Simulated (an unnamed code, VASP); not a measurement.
One calculation of Ti, two programs

Contents of INCAR:

```
SYSTEM = Ti
PREC = Accurate ; ENCUT = 520
EDIFF = 1E-7 ; ISMEAR = 0
SIGMA = 0.15 ; LREAL = .False.
LASPH = .True. ; NELM = 100
ALGO = Fast ; ISIF = 2
LWAVE = .False. ; LCHARG = .False.
NBANDS = 12
```

File KPOINTS:

```
regular mesh
0
Gamma
  22 22 22
  0 0 0
```

POSCAR

```
Ti
1.0
    0.0000000000      2.1803766198      1.4820019885
    2.1803766198      0.0000000000      1.4820019885
    2.1803766198      2.1803766198      0.0000000000
Ti
1
Direct
    0.0000000000      0.0000000000      0.0000000000
```

Input for the unnamed code:

```yaml
crystal:
  lattice:
    - [0.0, 2.1803766198, 1.4820019885]
    - [2.1803766198, 0.0, 1.4820019885]
    - [2.1803766198, 2.1803766198, 0.0]
  atoms:
    - { symbol: Ti, position: [0.0, 0.0, 0.0] }
basis:
  ecutwfc: 520.0
kpoints:
  mp_grid: { grid: [22, 22, 22] }
hamiltonian:
  xc: lda
  pseudopotentials: { kind: paw, paw: { folder: soft_1 } }
scf:
  occupations: { method: gaussian, width: 0.15 }
output:
  forces: true
  stress: true
  eigenvalues: true
```

Alike in both runs: task single point; functional LDA; k mesh 22 × 22 × 22; occupations gaussian, width 0.15 eV; no spin polarisation.

|  | VASP | unnamed code |
| --- | --- | --- |
| version | VASP 6.6.1 | unnamed code |
| potentials or method | VASP PAW LDA potentials, release 64 (Ti_sv), cutoff 520 eV | scalar-relativistic, plane waves, PAW |
| valence electrons in the cell | 12 | 12 |

```tsv
	VASP	unnamed code	unnamed code less VASP
gap on the k mesh at the Fermi level (eV)	none	none	-
pressure (GPa)	16.8	17.1	+0.34
traceless stress, the component that is largest in VASP (GPa)	-0.44	-0.42	+0.021
```

LDA's correlation is that of Perdew and Zunger in VASP and of Perdew and Wang (1992) in the unnamed code. A gap of «none» marks a metal or a gap that the smearing closes.

Run times:

- unnamed code: 3.1 s of wall time on 1 thread of an AMD EPYC 9R45 (Zen 5), started by `dft run input.yaml --threads 1 --pin off --max-ram 2048MiB --backend cpu --events-out ev --progress --plain --runs-dir out`.

Each time is that of a single run on a shared host, so it is rough. A run may also have computed things that aren't shown. The unnamed code was a development build.
